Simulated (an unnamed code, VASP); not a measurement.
## CaO in VASP and in the unnamed code

POSCAR

```
CaO
1.0
    0.0000000000      2.4535000000      2.4535000000
    2.4535000000      0.0000000000      2.4535000000
    2.4535000000      2.4535000000      0.0000000000
Ca O
1 1
Direct
    0.0000000000      0.0000000000      0.0000000000
    0.5000000000      0.5000000000      0.5000000000
```

File INCAR.step1:

```
  ALGO = Normal
  EDIFF = 1E-5
  EDIFFG = -0.005
  ENCUT = 660
  GGA = PE
  GGA_COMPAT = False
  IBRION = 2
  ISIF = 3
  ISMEAR = 0
  LASPH = True
  LCHARG = False
  LREAL = False
  LWAVE = True
  NELM = 120
  NELMIN = 4
  NSW = 100
  PREC = Accurate
  SIGMA = 0.02
```

File INCAR.step2:

```
  ALGO = Normal
  EDIFF = 1E-7
  EDIFFG = -0.002
  ENCUT = 660
  GGA_COMPAT = False
  IBRION = 2
  ISIF = 3
  ISMEAR = 0
  ISTART = 1
  LASPH = True
  LCHARG = False
  LMIXTAU = True
  LREAL = False
  LWAVE = False
  METAGGA = R2SCAN
  NELM = 120
  NELMIN = 4
  NSW = 100
  PREC = Accurate
  SIGMA = 0.02
```

Contents of KPOINTS:

```
k-points
0
Gamma
  6 6 6
```

Input for the unnamed code:

```yaml
crystal:
  lattice:
    - [0.0, 2.4535, 2.4535]
    - [2.4535, 0.0, 2.4535]
    - [2.4535, 2.4535, 0.0]
  atoms:
    - { symbol: Ca, position: [0.0, 0.0, 0.0] }
    - { symbol: O, position: [0.5, 0.5, 0.5] }
basis:
  ecutwfc: 500
kpoints:
  mp_grid: { grid: [6, 6, 6] }
hamiltonian:
  xc: r2scan
scf:
  occupations: { method: gaussian, width: 0.02 }
output:
  forces: true
  stress: true
  eigenvalues: true
  write_density: true
  write_potential: true
  elf: true
  volumetric_format: npy
relax:
  adjacent_minimum: "off"
  f_tol: 0.002
  max_steps: 80
  cell: { stress_tol: 0.02 }
```

Alike in both runs: task relaxation of cell and atoms; functional r2SCAN; k mesh 6 × 6 × 6; occupations gaussian, width 0.02 eV; no spin polarisation.

|  | VASP | unnamed code |
| --- | --- | --- |
| version | VASP 6.6.1 | unnamed code |
| potentials or method | VASP PAW PBE potentials, release 64 (Ca_sv, O) | scalar-relativistic, plane waves, PAW |
| plane-wave cutoff (eV) | 660 | 500 |
| valence electrons in the cell | 16 | 16 |

The unnamed code gave:

```
gap on the k mesh at the Fermi level, each at its own relaxed structure (eV)  : 4.20
relaxed volume (Å³/atom)                                                      : 13.78
relaxed length of the cell vector where the two differ most in proportion (Å) : 3.390
```

Estimate VASP's values.

gap on the k mesh at the Fermi level, each at its own relaxed structure (eV): 4.19; relaxed volume (Å³/atom): 13.89; relaxed length of the cell vector where the two differ most in proportion (Å): 3.399.

VASP's potentials were made for PBE, not for r2SCAN.

How long it took:

|  | VASP | unnamed code |
| --- | --- | --- |
| wall time | not given | 4.6 s |
| run on | 1 core | 2 threads |
| processor | Intel Xeon 8259CL | Intel Xeon Platinum 8488C (Sapphire Rapids) |
| launch command | `mpirun -np 1 vasp_std > vasp.out` | `dft run input.yaml --threads 2 --pin off --max-ram 6144MiB --backend cpu --events-out ev --progress --plain --runs-dir out` |

Each time is that of a single run on a host shared with other jobs, which can slow it. The unnamed code's time covers its whole relaxation, of 5 steps. The unnamed code was a development build. These times show the scale of the cost.
